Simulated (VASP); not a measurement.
# Te2W in VASP: single point with PBE+D3(BJ)

Aim: the single point of Te2W with PBE+D3(BJ).

All numbers are computed with VASP 6.6.1; they aren't measurements. Logs are shortened: lines on timing, memory, paths and dates and some standing lists are left out, and cuts for length are marked.

### Step 1. The cell of the first run

The cell holds a slab with vacuum, 3 atoms: a = 3.587 Å, b = 3.587 Å, c = 24.534 Å, α = 90.00°, β = 90.00°, γ = 120.00°.

### Step 2. Single point, PBE+D3(BJ)

Contents of INCAR:

```
  ALGO = Normal
  DIPOL = 0.5 0.5 0.530
  EDIFF = 1E-6
  ENCUT = 400
  GGA = PE
  GGA_COMPAT = F
  IDIPOL = 3
  ISIF = 2
  ISMEAR = 0
  IVDW = 12
  LASPH = T
  LCHARG = F
  LDIPOL = T
  LREAL = F
  LWAVE = F
  NBANDS = 20
  NELM = 120
  NELMDL = -8
  PREC = Accurate
  SIGMA = 0.05
```

Contents of KPOINTS:

```
k-points
0
Gamma
  9 9 1
```

Contents of POSCAR:

```
Te2W
1.0
    3.5870749767      0.0000000000      0.0000000000
   -1.7935374884      3.1064980551      0.0000000000
    0.0000000000      0.0000000000     24.5340952159
W Te
1 2
Direct
    0.0000000000      0.0000000000      0.5302821316
    0.3333333333      0.6666666667      0.6046318434
    0.3333333333      0.6666666667      0.4559324198
```

Potentials or basis: VASP PAW PBE potentials, release 64 (W_sv, Te).

Launch:

```bash
cat potpaw_PBE.64/W_sv/POTCAR potpaw_PBE.64/Te/POTCAR > POTCAR
mpirun -np 1 vasp_std > vasp.out
```

OUTCAR:

```text
EDIFF = 1E-6
   ENCUT = 400
   GGA = PE
   ISIF = 2
   ISMEAR = 0
   IVDW = 12
   LASPH = T
   LREAL = F
   NELM = 120
   NELMDL = -8
   PREC = Accurate
 IVDW          = 12

 ion  position               nearest neighbor table
   1  0.000  0.000  0.530-   2 2.76   3 2.76   2 2.76   3 2.76   2 2.76   3 2.76
   2  0.333  0.667  0.605-   1 2.76   1 2.76   1 2.76   3 3.65
   3  0.333  0.667  0.456-   1 2.76   1 2.76   1 2.76   2 3.65

  LATTYP: Found a hexagonal cell.
 ALAT       =     3.5870749767
 C/A-ratio  =     6.8395824942

  Lattice vectors:

 A1 = (   3.5870749767,   0.0000000000,   0.0000000000)
 A2 = (  -1.7935374884,   3.1064980551,   0.0000000000)
 A3 = (   0.0000000000,   0.0000000000,  24.5340952159)

Analysis of symmetry for initial positions (statically):
=====================================================================
 Subroutine PRICEL returns:
 Original cell was already a primitive cell.

 Routine SETGRP: Setting up the symmetry group for a
 hexagonal supercell.

 Subroutine GETGRP returns: Found 12 space group operations
 (whereof  6 operations were pure point group operations)
 out of a pool of 24 trial point group operations.

The static configuration has the point symmetry C_3v.
 The point group associated with its full space group is D_3h.

Analysis of symmetry for dynamics (positions and initial velocities):
=====================================================================
 Subroutine PRICEL returns:
 Original cell was already a primitive cell.

 Routine SETGRP: Setting up the symmetry group for a
 hexagonal supercell.

 Subroutine GETGRP returns: Found 12 space group operations
 (whereof  6 operations were pure point group operations)
 out of a pool of 24 trial point group operations.

The dynamic configuration has the point symmetry C_3v.
 The point group associated with its full space group is D_3h.

 Subroutine INISYM returns: Found 12 space group operations
 (whereof  6 operations are pure point group operations),
 and found     1 'primitive' translations

----------------------------------------------------------------------------------------

                                     Primitive cell

  volume of cell :     273.3893

  direct lattice vectors                    reciprocal lattice vectors
     3.587074977  0.000000000  0.000000000     0.278778672  0.160952942  0.000000000
    -1.793537488  3.106498055  0.000000000     0.000000000  0.321905883  0.000000000
     0.000000000  0.000000000 24.534095216     0.000000000  0.000000000  0.040759604

  length of vectors
     3.587074977  3.587074977 24.534095216     0.321905883  0.321905883  0.040759604

  position of ions in fractional coordinates (direct lattice)
     0.000000000  0.000000000  0.530282132
     0.333333333  0.666666667  0.604631843
     0.333333333  0.666666667  0.455932420

  ion indices of the primitive-cell ions
   primitive index   ion index
                 1           1
                 2           2
                 3           3

----------------------------------------------------------------------------------------

 KPOINTS: k-points

Automatic generation of k-mesh.
 Grid dimensions read from file:
 generate k-points for:    9    9    1

 Generating k-lattice:

  Cartesian coordinates                     Fractional coordinates (reciprocal lattice)
     0.030975408  0.017883660  0.000000000     0.111111111  0.000000000  0.000000000
     0.000000000  0.035767320  0.000000000     0.000000000  0.111111111  0.000000000
     0.000000000  0.000000000  0.040759604     0.000000000  0.000000000  1.000000000

  Length of vectors
     0.035767320  0.035767320  0.040759604

  Shift w.r.t. Gamma in fractional coordinates (k-lattice)
     0.000000000  0.000000000  0.000000000

 Subroutine IBZKPT returns following result:
 ===========================================

 Found     12 irreducible k-points:

 Following reciprocal coordinates:
            Coordinates               Weight
  0.000000  0.000000  0.000000      1.000000
  0.111111  0.000000  0.000000      6.000000
  0.222222  0.000000  0.000000      6.000000
  0.333333  0.000000  0.000000      6.000000
  0.444444  0.000000  0.000000      6.000000
  0.111111  0.111111  0.000000      6.000000
  0.222222  0.111111  0.000000     12.000000
  0.333333  0.111111  0.000000     12.000000
  0.444444  0.111111  0.000000      6.000000
  0.222222  0.222222  0.000000      6.000000
  0.333333  0.222222  0.000000     12.000000
  0.333333  0.333333  0.000000      2.000000
   k-points           NKPTS =     12   k-points in BZ     NKDIM =     12   number of bands    NBANDS=     20
   number of dos      NEDOS =    301   number of ions     NIONS =      3
   total plane-waves  NPLWV =  92160
   dimension x,y,z NGX =    24 NGY =   24 NGZ =  160
   dimension x,y,z NGXF=    48 NGYF=   48 NGZF=  320
   ions per type =               1   2
   NGX,Y,Z   is equivalent  to a cutoff of  11.12, 11.12, 10.84 a.u.
   NGXF,Y,Z  is equivalent  to a cutoff of  22.25, 22.25, 21.68 a.u.
 SYSTEM =  unknown system
   PREC   = accura    normal or accurate (medium, high low for compatibility)
   ISTART =      0    job   : 0-new  1-cont  2-samecut
   ICHARG =      2    charge: 1-file 2-atom 10-const
   ISPIN  =      1    spin polarized calculation?
   LNONCOLLINEAR =      F non collinear calculations
   LSORBIT =      F    spin-orbit coupling
   LASPH  =      T    aspherical Exc in radial PAW
   ENCUT  =  400.0 eV  29.40 Ry    5.42 a.u.   5.85  5.85 40.01*2*pi/ulx,y,z
   NELM   =    120;   NELMIN=  2; NELMDL= -8     # of ELM steps
   EDIFF  = 0.1E-05   stopping-criterion for ELM
   LREAL  =      F    real-space projection
[... 7 lines left out ...]
   TEBEG  =    0.0;   TEEND  =   0.0 temperature during run
   PSTRESS=    0.0 pullay stress
   NELECT =      26.0000    total number of electrons
   NUPDOWN=      -1.0000    fix difference up-down
   EMIN   =  10.00;   EMAX   =-10.00  energy-range for DOS
   EFERMI =   0.00;   METHOD = LEGACY
   ISMEAR =     0;   SIGMA  =   0.05  broadening in eV -4-tet -1-fermi 0-gaus
   EFERMI_NEDOS =   21; number of points for ismear=-14 and -15
   IALGO  =     38    algorithm
   IMIX   =      4    mixing-type and parameters
     AMIX     =   0.40;   BMIX     =  1.00
     AMIX_MAG =   1.60;   BMIX_MAG =  1.00
  volume/ion in A,a.u.               =      91.13       614.97
  Fermi-wavevector in a.u.,A,eV,Ry     =   0.747261  1.412118  7.597472  0.558398
  Thomas-Fermi vector in A             =   1.843274
   LORBIT       =      0    0 simple, 1 ext, 2 COOP (PROOUT), +10 PAW based schemes
   GGA     = PE    functional components
   LHFCALC =     F    Hartree Fock is set to
   AEXX    =    0.0000 exact exchange contribution
   IVDW    =    12    specifies the selected vdW correction
   LEPSILON=     F    determine dielectric tensor
   LRPA    =     F    only Hartree local field effects (RPA)
 non-spin polarized calculation
 Gauss-broadening in eV      SIGMA  =   0.05
  energy-cutoff  :      400.00
  volume of cell :      273.39
 maximum number of plane-waves:      4988
 NGX is ok and might be reduce to    24
   NGX = 11   NGY = 11   NGZ = 81

 dipolmoment           0.000000      0.000000     -0.000001 electrons x Angstroem

 number of electron      26.0000004 magnetization

 dipolmoment           0.000000      0.000000      0.000001 electrons x Angstroem

 Free energy of the ion-electron system (eV)
  ---------------------------------------------------
  ext. energy  EPLUGINS =         0.00000000
  ---------------------------------------------------
  free energy    TOTEN  =       -19.42422435 eV

  energy without entropy =      -19.42422435  energy(sigma->0) =      -19.42422435

 E-fermi :  -0.8215     XC(G=0):  -3.4159

 val. band max:       -1.2173214333   @ k =   0.3333   0.3333   0.0000
 cond. band min:      -0.2071500057   @ k =   0.3333   0.3333   0.0000
 fundamental gap:      1.0101714276
 Fermi energy:        -0.8215358876

 k-point     1 :       0.0000    0.0000    0.0000
  band No.  band energies     occupation
      1     -75.2428      2.00000
      2     -39.4237      2.00000
      3     -39.4040      2.00000
      4     -39.4040      2.00000
      5     -14.0749      2.00000
      6     -12.9541      2.00000
[... 12 lines left out ...]
     19       3.0703      0.00000
     20       3.5744      0.00000

 k-point     2 :       0.1111    0.0000    0.0000
  band No.  band energies     occupation
      1     -75.2425      2.00000
      2     -39.4217      2.00000
      3     -39.4141      2.00000
      4     -39.4065      2.00000
      5     -13.9052      2.00000
      6     -12.8436      2.00000
[... 12 lines left out ...]
     19       3.2758      0.00000
     20       3.8138      0.00000

 k-point     3 :       0.2222    0.0000    0.0000
  band No.  band energies     occupation
      1     -75.2417      2.00000
      2     -39.4395      2.00000
      3     -39.4166      2.00000
      4     -39.4126      2.00000
      5     -13.4263      2.00000
      6     -12.5345      2.00000
[... 12 lines left out ...]
     19       3.8471      0.00000
     20       4.3460      0.00000

 k-point     4 :       0.3333    0.0000    0.0000
  band No.  band energies     occupation
      1     -75.2408      2.00000
      2     -39.4683      2.00000
      3     -39.4195      2.00000
      4     -39.4109      2.00000
      5     -12.7520      2.00000
      6     -12.1125      2.00000
[... 153 lines left out ...]
 k-point    11 :       0.3333    0.2222    0.0000
  band No.  band energies     occupation
      1     -75.2399      2.00000
      2     -39.4769      2.00000
      3     -39.4444      2.00000
      4     -39.4055      2.00000
      5     -11.9379      2.00000
      6     -11.6169      2.00000
[... 12 lines left out ...]
     19       4.5952      0.00000
     20       5.5792      0.00000

 k-point    12 :       0.3333    0.3333    0.0000
  band No.  band energies     occupation
      1     -75.2398      2.00000
      2     -39.4686      2.00000
      3     -39.4589      2.00000
      4     -39.4045      2.00000
      5     -11.7671      2.00000
      6     -11.5113      2.00000
[... 12 lines left out ...]
     19       3.6146      0.00000
     20       5.7857      0.00000

------------------------ aborting loop because EDIFF is reached ----------------------------------------

 vacuum level on the upper side and lower side of the slab       (xc-potential included)        -0.008        -0.008

 Edisp (eV)   -1.11590

 E8    (eV) :    -0.5577

  FORCE on cell =-STRESS in cart. coord.  units (eV):
  Direction    XX          YY          ZZ          XY          YZ          ZX
  --------------------------------------------------------------------------------------
  -------------------------------------------------------------------------------------
  Total      -2.12124    -2.12124    -1.51321     0.00000     0.00000     0.00000
  in kB     -12.43136   -12.43136    -8.86805     0.00000     0.00000     0.00000
  external pressure =      -11.24 kB  Pullay stress =        0.00 kB

 VOLUME and BASIS-vectors are now :
 -----------------------------------------------------------------------------
  energy-cutoff  :      400.00
  volume of cell :      273.39
      direct lattice vectors                 reciprocal lattice vectors
     3.587074977  0.000000000  0.000000000     0.278778672  0.160952942  0.000000000
    -1.793537488  3.106498055  0.000000000     0.000000000  0.321905883  0.000000000
     0.000000000  0.000000000 24.534095216     0.000000000  0.000000000  0.040759604

 POSITION                                       TOTAL-FORCE (eV/Angst)
 -----------------------------------------------------------------------------------
      0.00000      0.00000     13.00999        -0.000000      0.000000      0.000000
     -0.00000      2.07100     14.83410         0.000000      0.000000     -0.408286
     -0.00000      2.07100     11.18589         0.000000      0.000000      0.408286
 -----------------------------------------------------------------------------------
    total drift:                                0.000000     -0.000000      0.000079

  FREE ENERGIE OF THE ION-ELECTRON SYSTEM (eV)
  ---------------------------------------------------
  free  energy   TOTEN  =       -20.5401208828 eV

  energy  without entropy=      -20.5401208828  energy(sigma->0) =      -20.54012088

 vacuum level on the upper side and lower side of the slab         3.455         3.455
```

It took 2.1 min on 1 thread of Intel Xeon (Emerald Rapids), shared host; peak memory 0.29 GiB.

What came out:

| Item | Value |
| --- | --- |
| Free energy | -20.5401 eV |
| Largest force | 0.408 eV/Å |
| Band gap on the k mesh | 1.01 eV |
| Dispersion energy per atom | -0.372 eV |

Forces in eV/Å, atoms in the order of the input:
```
W    0.000  0.000  0.000
Te   0.000  0.000 -0.408
Te   0.000  0.000  0.408
```

Caveat: spin-orbit coupling is left out, which moves the levels of the heavy elements.
